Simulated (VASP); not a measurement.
Runs of VASP 6.6.1 on SiC. The structure is that of space group F-43m (No. 216), or close to it. The cells are those of the table. 

```tsv
task	cell	k mesh	smearing	gap on the mesh (eV)	pressure (GPa)
single point	a = 2.966 Å, angles 60.0°, 2 atoms	10 × 10 × 10	gaussian 0.02 eV	1.20	(a)
relaxation of cell and atoms	relaxed from a = 3.082 Å, angles 60.0°, 2 atoms	10 × 10 × 10	gaussian 0.02 eV	1.29	0.0
single point	a = 3.061 Å, angles 60.0°, 2 atoms	12 × 12 × 12	gaussian 0.02 eV	1.29	0.3
single point	a = 3.091 Å, angles 60.0°, 2 atoms	10 × 10 × 10	gaussian 0.02 eV	1.31	(b)
single point	a = 3.082 Å, angles 60.0°, 2 atoms	8 × 8 × 8	gaussian 0.1 eV	1.30	-4.2
```

Alike in all rows: level LDA; potentials or basis VASP PAW LDA potentials, release 64 (Si, C); no spin polarisation; cutoff (eV) 600.

Q: Estimate the missing entries.

A: (a) 26.2; (b) -6.2.

Caveats: the cell stands under tension (at least some runs); the cell stands under pressure (at least some runs).

A k mesh can miss the band edges.

Wall times with 2 atoms in the input: LDA single point (4 runs), 6.6 to 9.6 s each; LDA cell relaxation, 18 s. They ran on one MPI rank of Intel Xeon (Emerald Rapids) or Intel Xeon 8481C. Launch command: `mpirun -np 1 vasp_std > vasp.out`. This isn't a like-for-like benchmark. The hosts were shared with other jobs.
